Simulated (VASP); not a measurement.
# WSO in VASP: settings compared

The runs below take WSO through single point, with PBE, r2SCAN, r2SCAN0.

All numbers are computed with VASP 6.6.1; they aren't measurements. Logs are shortened: lines on timing, memory, paths and dates and some standing lists are left out, and cuts for length are marked.

**1. The cell of the first run**

The cell holds a slab with vacuum, 3 atoms: a = 3.005 Å, b = 3.005 Å, c = 30.212 Å, α = 90.00°, β = 90.00°, γ = 120.00°.

**2. Single point, PBE**

INCAR reads:

```
PREC = Accurate ; ENCUT = 520
EDIFF = 1E-6 ; ISMEAR = -1
SIGMA = 0.02 ; LREAL = False
LASPH = True ; NELM = 100
ALGO = Normal ; ISIF = 2
LWAVE = False ; LCHARG = False
LDIPOL = True ; IDIPOL = 3
DIPOL = 0.5 0.5 0.298 ; GGA = PE
NBANDS = 20
```

KPOINTS reads:

```
Automatic mesh
0
Gamma
  12 12 1
```

POSCAR reads:

```
WSO
1.0
    3.0053132342      0.0000000000      0.0000000000
   -1.5026566171      2.6026776072      0.0000000000
    0.0000000000      0.0000000000     30.2124244000
W O S
1 1 1
Direct
    0.3333333333      0.6666666667      0.3030654136
    0.6666666667      0.3333333333      0.3416481982
    0.6666666667      0.3333333333      0.2489584630
```

Potentials or basis: VASP PAW PBE potentials, release 64 (W_sv, O, S).

Run with:

```
> cat potpaw_PBE.64/W_sv/POTCAR potpaw_PBE.64/O/POTCAR potpaw_PBE.64/S/POTCAR > POTCAR
> mpirun -np 1 vasp_std > vasp.out
```

OUTCAR:

```text
PREC = Accurate
   ENCUT = 520
   EDIFF = 1E-6
   ISMEAR = -1
   LREAL = False
   LASPH = True
   NELM = 100
   ISIF = 2
   GGA = PE

 ion  position               nearest neighbor table
   1  0.333  0.667  0.303-   2 2.09   2 2.09   2 2.09   3 2.38   3 2.38   3 2.38
   2  0.667  0.333  0.342-   1 2.09   1 2.09   1 2.09
   3  0.667  0.333  0.249-   1 2.38   1 2.38   1 2.38

  LATTYP: Found a hexagonal cell.
 ALAT       =     3.0053132342
 C/A-ratio  =    10.0530034794

  Lattice vectors:

 A1 = (   3.0053132342,   0.0000000000,   0.0000000000)
 A2 = (  -1.5026566171,   2.6026776072,   0.0000000000)
 A3 = (   0.0000000000,   0.0000000000,  30.2124244000)

Analysis of symmetry for initial positions (statically):
=====================================================================
 Subroutine PRICEL returns:
 Original cell was already a primitive cell.

 Routine SETGRP: Setting up the symmetry group for a
 hexagonal supercell.

 Subroutine GETGRP returns: Found  6 space group operations
 (whereof  6 operations were pure point group operations)
 out of a pool of 24 trial point group operations.

The static configuration has the point symmetry C_3v.

Analysis of symmetry for dynamics (positions and initial velocities):
=====================================================================
 Subroutine PRICEL returns:
 Original cell was already a primitive cell.

 Routine SETGRP: Setting up the symmetry group for a
 hexagonal supercell.

 Subroutine GETGRP returns: Found  6 space group operations
 (whereof  6 operations were pure point group operations)
 out of a pool of 24 trial point group operations.

The dynamic configuration has the point symmetry C_3v.

 Subroutine INISYM returns: Found  6 space group operations
 (whereof  6 operations are pure point group operations),
 and found     1 'primitive' translations

----------------------------------------------------------------------------------------

                                     Primitive cell

  volume of cell :     236.3174

  direct lattice vectors                    reciprocal lattice vectors
     3.005313234  0.000000000  0.000000000     0.332744018  0.192109848  0.000000000
    -1.502656617  2.602677607  0.000000000     0.000000000  0.384219696  0.000000000
     0.000000000  0.000000000 30.212424400     0.000000000  0.000000000  0.033098966

  length of vectors
     3.005313234  3.005313234 30.212424400     0.384219696  0.384219696  0.033098966
[... 79 lines left out ...]
   EDIFFG = 0.1E-04   stopping-criterion for IOM
   NSW    =      0    number of steps for IOM
   IBRION =     -1    ionic relax: 0-MD 1-quasi-New 2-CG
   NFREE  =      0    steps in history (QN), initial steepest desc. (CG)
   ISIF   =      2    stress and relaxation
   ISYM   =      2    0-nonsym 1-usesym 2-fastsym
   POTIM  = 0.5000    time-step for ionic-motion
   TEBEG  =    0.0;   TEEND  =   0.0 temperature during run
   PSTRESS=    0.0 pullay stress
   NELECT =      26.0000    total number of electrons
   NUPDOWN=      -1.0000    fix difference up-down
   EMIN   =  10.00;   EMAX   =-10.00  energy-range for DOS
   EFERMI =   0.00;   METHOD = LEGACY
   ISMEAR =    -1;   SIGMA  =   0.02  broadening in eV -4-tet -1-fermi 0-gaus
   EFERMI_NEDOS =   21; number of points for ismear=-14 and -15
   IALGO  =     38    algorithm
   IMIX   =      4    mixing-type and parameters
     AMIX     =   0.40;   BMIX     =  1.00
     AMIX_MAG =   1.60;   BMIX_MAG =  1.00
  volume/ion in A,a.u.               =      78.77       531.58
  Fermi-wavevector in a.u.,A,eV,Ry     =   0.784454  1.482403  8.372587  0.615368
  Thomas-Fermi vector in A             =   1.888590
   LORBIT       =      0    0 simple, 1 ext, 2 COOP (PROOUT), +10 PAW based schemes
   GGA     = PE    functional components
   LHFCALC =     F    Hartree Fock is set to
   AEXX    =    0.0000 exact exchange contribution
   IVDW    =     0    specifies the selected vdW correction
   LEPSILON=     F    determine dielectric tensor
   LRPA    =     F    only Hartree local field effects (RPA)
 non-spin polarized calculation
  energy-cutoff  :      520.00
  volume of cell :      236.32
 maximum number of plane-waves:      6473
 NGX is ok and might be reduce to    24
   NGX = 11   NGY = 11   NGZ =113

 number of electron      26.0000004 magnetization

 dipolmoment           0.000000      0.000000      0.072734 electrons x Angstroem

 Free energy of the ion-electron system (eV)
  ---------------------------------------------------
  ext. energy  EPLUGINS =         0.00000000
  ---------------------------------------------------
  free energy    TOTEN  =       -25.84680550 eV

  energy without entropy =      -25.84680550  energy(sigma->0) =      -25.84680550

 E-fermi :  -2.8630     XC(G=0):  -2.4186

 val. band max:       -3.2683092000   @ k =   0.0000   0.0000   0.0000
 cond. band min:      -1.7210260868   @ k =   0.3333   0.3333   0.0000
 fundamental gap:      1.5472831133
 Fermi energy:        -2.8630419636

 k-point     1 :       0.0000    0.0000    0.0000
  band No.  band energies     occupation
      1     -78.2107      2.00000
      2     -42.5028      2.00000
      3     -42.1501      2.00000
      4     -42.1501      2.00000
      5     -22.7605      2.00000
      6     -18.3651      2.00000
[... 426 lines left out ...]
     19       6.2695      0.00000
     20       7.5945      0.00000

------------------------ aborting loop because EDIFF is reached ----------------------------------------

 vacuum level on the upper side and lower side of the slab       (xc-potential included)         0.819        -0.836

  FORCE on cell =-STRESS in cart. coord.  units (eV):
  Direction    XX          YY          ZZ          XY          YZ          ZX
  --------------------------------------------------------------------------------------
  -------------------------------------------------------------------------------------
  Total        0.2066893      0.2066893      0.1395650      0.0000000      0.0000000      0.0000000
  in kB        1.4013055      1.4013055      0.9462182      0.0000000      0.0000000      0.0000000
  external PRESSURE =       1.2496097 kB  Pullay stress =       0.0000000 kB

 VOLUME and BASIS-vectors are now :
 -----------------------------------------------------------------------------
  energy-cutoff  :      520.00
  volume of cell :      236.32
      direct lattice vectors                 reciprocal lattice vectors
     3.005313234  0.000000000  0.000000000     0.332744018  0.192109848  0.000000000
    -1.502656617  2.602677607  0.000000000     0.000000000  0.384219696  0.000000000
     0.000000000  0.000000000 30.212424400     0.000000000  0.000000000  0.033098966

 POSITION                                       TOTAL-FORCE (eV/Angst)
 -----------------------------------------------------------------------------------
     -0.00000      1.73512      9.15634         0.000000      0.000000     -0.138007
      1.50266      0.86756     10.32202         0.000000      0.000000      0.144186
      1.50266      0.86756      7.52164        -0.000000     -0.000000     -0.006179
 -----------------------------------------------------------------------------------
    total drift:                                0.000000      0.000000      0.000166

  FREE ENERGIE OF THE ION-ELECTRON SYSTEM (eV)
  ---------------------------------------------------
  free  energy   TOTEN  =       -25.8468055048 eV

  energy  without entropy=      -25.8468055048  energy(sigma->0) =      -25.84680550

 vacuum level on the upper side and lower side of the slab         3.174         1.491
```

OSZICAR:

```text
N       E                     dE             d eps       ncg     rms          rms(c)
DAV:   1     0.204437736580E+03    0.20444E+03   -0.13073E+04   928   0.994E+02
DAV:   2    -0.697881723768E+01   -0.21142E+03   -0.20347E+03  1008   0.245E+02
DAV:   3    -0.285613331325E+02   -0.21583E+02   -0.21478E+02  1052   0.810E+01
[... 16 lines left out ...]
DAV:  20    -0.258467972417E+02   -0.90411E-05   -0.62030E-07   808   0.328E-03    0.109E-03
DAV:  21    -0.258468009242E+02   -0.36825E-05   -0.88775E-08   712   0.121E-03    0.756E-04
DAV:  22    -0.258468038400E+02   -0.29158E-05   -0.95208E-08   664   0.963E-04    0.190E-04
DAV:  23    -0.258468048897E+02   -0.10497E-05   -0.21688E-08   624   0.468E-04    0.226E-04
DAV:  24    -0.258468055048E+02   -0.61505E-06   -0.13595E-08   592   0.308E-04
   1 F= -.25846806E+02 E0= -.25846806E+02  d E =-.947424E-11
```

It took 3.5 min on 1 thread of Intel Xeon 8259CL, shared host; peak memory 0.43 GiB.

What came out:

```
Free energy            : -25.8468 eV
Largest force          : 0.144 eV/Å
Band gap on the k mesh : 1.55 eV (least direct gap 2.34 eV)
```

Forces in eV/Å, atoms in the order of the input:
```
W    0.000  0.000 -0.138
O    0.000  0.000  0.144
S    0.000  0.000 -0.006
```

Caveat: spin-orbit coupling is left out, which moves the levels of the heavy elements.

**3. Single point, r2SCAN**

This run uses another cell than the first one.

POSCAR reads:

```
WSO
1.0
    2.9920703912      0.0000000000      0.0000000000
   -1.4960351956      2.5912089687      0.0000000000
    0.0000000000      0.0000000000     30.2124244000
W O S
1 1 1
Direct
    0.3333333333      0.6666666667      0.3030705986
    0.6666666667      0.3333333333      0.3412662347
    0.6666666667      0.3333333333      0.2493352415
```

INCAR.step1 reads:

```
PREC = Accurate
ENCUT = 520
ISMEAR = -1
SIGMA = 0.02
LREAL = False
LASPH = True
NELM = 60
LDIPOL = True
IDIPOL = 3
DIPOL = 0.5 0.5 0.298
NBANDS = 20
GGA = PE
ALGO = Normal
EDIFF = 1E-4
LWAVE = True
LCHARG = False
```

INCAR.step2 reads:

```
PREC = Accurate
ENCUT = 520
EDIFF = 1E-7
ISMEAR = -1
SIGMA = 0.02
LREAL = False
LASPH = True
NELM = 60
ALGO = Normal
ISIF = 2
LWAVE = False
LCHARG = True
LDIPOL = True
IDIPOL = 3
DIPOL = 0.5 0.5 0.298
METAGGA = R2SCAN
LMIXTAU = True
LELF = True
LVHAR = True
LVACPOTAV = True
NBANDS = 20
ISTART = 1
```

KPOINTS is that of step 2.

Potentials or basis: VASP PAW PBE potentials, release 64 (W_sv, O, S).

Run with:

```
> cat potpaw_PBE.64/W_sv/POTCAR potpaw_PBE.64/O/POTCAR potpaw_PBE.64/S/POTCAR > POTCAR
> cp INCAR.step1 INCAR
> mpirun -np 1 vasp_std > vasp.out
> cp INCAR.step2 INCAR
> mpirun -np 1 vasp_std > vasp.out
```

OUTCAR:

```text
PREC = Accurate
   ENCUT = 520
   EDIFF = 1E-7
   ISMEAR = -1
   LREAL = False
   LASPH = True
   NELM = 60
   ISIF = 2
   METAGGA = R2SCAN
   ISTART = 1

 ion  position               nearest neighbor table
   1  0.333  0.667  0.303-   2 2.08   2 2.08   2 2.08   3 2.37   3 2.37   3 2.37
   2  0.667  0.333  0.341-   1 2.08   1 2.08   1 2.08
   3  0.667  0.333  0.249-   1 2.37   1 2.37   1 2.37

  LATTYP: Found a hexagonal cell.
 ALAT       =     2.9920703912
 C/A-ratio  =    10.0974978693

  Lattice vectors:

 A1 = (   2.9920703912,   0.0000000000,   0.0000000000)
 A2 = (  -1.4960351956,   2.5912089687,   0.0000000000)
 A3 = (   0.0000000000,   0.0000000000,  30.2124244000)

Analysis of symmetry for initial positions (statically):
=====================================================================
 Subroutine PRICEL returns:
 Original cell was already a primitive cell.

 Routine SETGRP: Setting up the symmetry group for a
 hexagonal supercell.

 Subroutine GETGRP returns: Found  6 space group operations
 (whereof  6 operations were pure point group operations)
 out of a pool of 24 trial point group operations.

[... 163 lines left out ...]
 cond. band min:      -1.7585760384   @ k =   0.3333   0.3333   0.0000
 fundamental gap:      1.6561610468
 Fermi energy:        -2.8170314553

 k-point     1 :       0.0000    0.0000    0.0000
  band No.  band energies     occupation
      1     -80.3224      2.00000
      2     -43.9685      2.00000
      3     -43.5925      2.00000
      4     -43.5925      2.00000
      5     -24.1724      2.00000
      6     -19.3218      2.00000
[... 426 lines left out ...]
     19       6.7726      0.00000
     20       8.3100      0.00000

------------------------ aborting loop because EDIFF is reached ----------------------------------------

 vacuum level on the upper side and lower side of the slab       (xc-potential included)         0.516        -0.602

  FORCE on cell =-STRESS in cart. coord.  units (eV):
  Direction    XX          YY          ZZ          XY          YZ          ZX
  --------------------------------------------------------------------------------------
  -------------------------------------------------------------------------------------
  Total        0.3594742      0.3594742      0.2510642      0.0000000      0.0000000      0.0000000
  in kB        2.4587736      2.4587736      1.7172580      0.0000000      0.0000000      0.0000000
  external PRESSURE =       2.2116018 kB  Pullay stress =       0.0000000 kB

 VOLUME and BASIS-vectors are now :
 -----------------------------------------------------------------------------
  energy-cutoff  :      520.00
  volume of cell :      234.24
      direct lattice vectors                 reciprocal lattice vectors
     2.992070391  0.000000000  0.000000000     0.334216736  0.192960122  0.000000000
    -1.496035196  2.591208969  0.000000000     0.000000000  0.385920245  0.000000000
     0.000000000  0.000000000 30.212424400     0.000000000  0.000000000  0.033098966

 POSITION                                       TOTAL-FORCE (eV/Angst)
 -----------------------------------------------------------------------------------
     -0.00000      1.72747      9.15650         0.000000     -0.000000     -0.168759
      1.49604      0.86374     10.31048        -0.000000      0.000000      0.204207
      1.49604      0.86374      7.53302         0.000000      0.000000     -0.035449
 -----------------------------------------------------------------------------------
    total drift:                               -0.000000      0.000000      0.002920

  FREE ENERGIE OF THE ION-ELECTRON SYSTEM (eV)
  ---------------------------------------------------
  free  energy   TOTEN  =       -69.3413428990 eV

  energy  without entropy=      -69.3413428990  energy(sigma->0) =      -69.34134290

 vacuum level on the upper side and lower side of the slab         3.218         1.505
```

OUTCAR.step1:

```text
PREC = Accurate
   ENCUT = 520
   ISMEAR = -1
   LREAL = False
   LASPH = True
   NELM = 60
   GGA = PE
   EDIFF = 1E-4

[... 655 lines left out ...]
      1.49604      0.86374     10.31048        -0.000000     -0.000000      0.517549
      1.49604      0.86374      7.53302        -0.000000      0.000000     -0.367358
 -----------------------------------------------------------------------------------
    total drift:                                0.000000      0.000000     -0.000660

  FREE ENERGIE OF THE ION-ELECTRON SYSTEM (eV)
  ---------------------------------------------------
  free  energy   TOTEN  =       -25.8343975135 eV

  energy  without entropy=      -25.8343975135  energy(sigma->0) =      -25.83439751

 vacuum level on the upper side and lower side of the slab         2.838         1.003
```

Wall time 16 min (1 thread of Intel Xeon 8259CL, shared host); peak memory 0.46 GiB.

Results:

- Free energy: -69.3413 eV
- Largest force: 0.204 eV/Å
- Band gap on the k mesh: 1.66 eV (least direct gap 2.57 eV)
- Ionisation potential of the upper face: 6.63 eV

Forces on the atoms (eV/Å):
```
W    0.000  0.000 -0.169
O    0.000  0.000  0.204
S    0.000  0.000 -0.035
```

Levels at points of the mesh, in eV from the valence-band top:
```tsv
k point	band 11	band 12	band 13	band 14	band 15	band 16
(0.00, 0.00, 0.00)	-2.40	-2.40	0.00	2.57	2.57	3.10
(0.50, 0.00, 0.00)	-3.24	-2.53	-1.43	2.71	3.17	3.89
```

Caveat: the PAW data sets were made with another functional, which shifts forces and pressure a little; spin-orbit coupling is left out, which moves the levels of the heavy elements.

[end of part 1 of 2]
